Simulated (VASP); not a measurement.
Here is a VASP 6.6.1 calculation.

The input INCAR:

```
ALGO = Normal
EDIFF = 1E-6
ENCUT = 500
GGA = PE
GGA_COMPAT = F
ISIF = 2
ISMEAR = 0
LASPH = T
LCHARG = T
LELF = T
LREAL = F
LVHAR = T
LWAVE = F
NBANDS = 31
NELM = 120
PREC = Accurate
SIGMA = 0.2
```

File KPOINTS:

```
k-points
0
Gamma
  5 5 5
```

Contents of POSCAR:

```
Si2Sn
1.0
   -2.0083203685      6.2651613311      2.9399584453
    2.0083203685     -6.2651613311      2.9399584453
    2.0083203685      6.2651613311     -2.9399584453
Si Sn
4 2
Direct
    0.7933474873      0.3620010082      0.4313464791
    0.2066525127      0.6379989918      0.5686535209
    0.4306545291      0.3620010082      0.0686535209
    0.5693454709      0.6379989918      0.9313464791
    0.1669816447      0.4169816447      0.7500000000
    0.8330183553      0.5830183553      0.2500000000
```

Potentials or basis: VASP PAW PBE potentials, release 64 (Si, Sn_d).

Command:

```sh
$ cat potpaw_PBE.64/Si/POTCAR potpaw_PBE.64/Sn_d/POTCAR > POTCAR
$ mpirun -np 1 vasp_std > vasp.out
```

Problem. What does it give for the pressure?

Solution. 0.2 GPa.

Problem. Predict the band gap on the k mesh.

Solution. Zero (bands 22 and 23 overlap by 0.40 eV).

Forces in eV/Å, atoms in the order of the input:
```
Si   0.000  0.014 -0.056
Si   0.000 -0.014  0.056
Si   0.000 -0.014 -0.056
Si   0.000  0.014  0.056
Sn   0.000  0.000  0.064
Sn   0.000  0.000 -0.064
```

Caveat: semilocal functionals underestimate gaps, and a narrow one can read as zero; spin-orbit coupling is left out, which moves the levels of the heavy elements.

Time and hardware: the PBE single point behind this (6 atoms in its input) took 7.1 min of wall time on one MPI rank of Intel Xeon 8481C. The host was shared, so the time is rough.
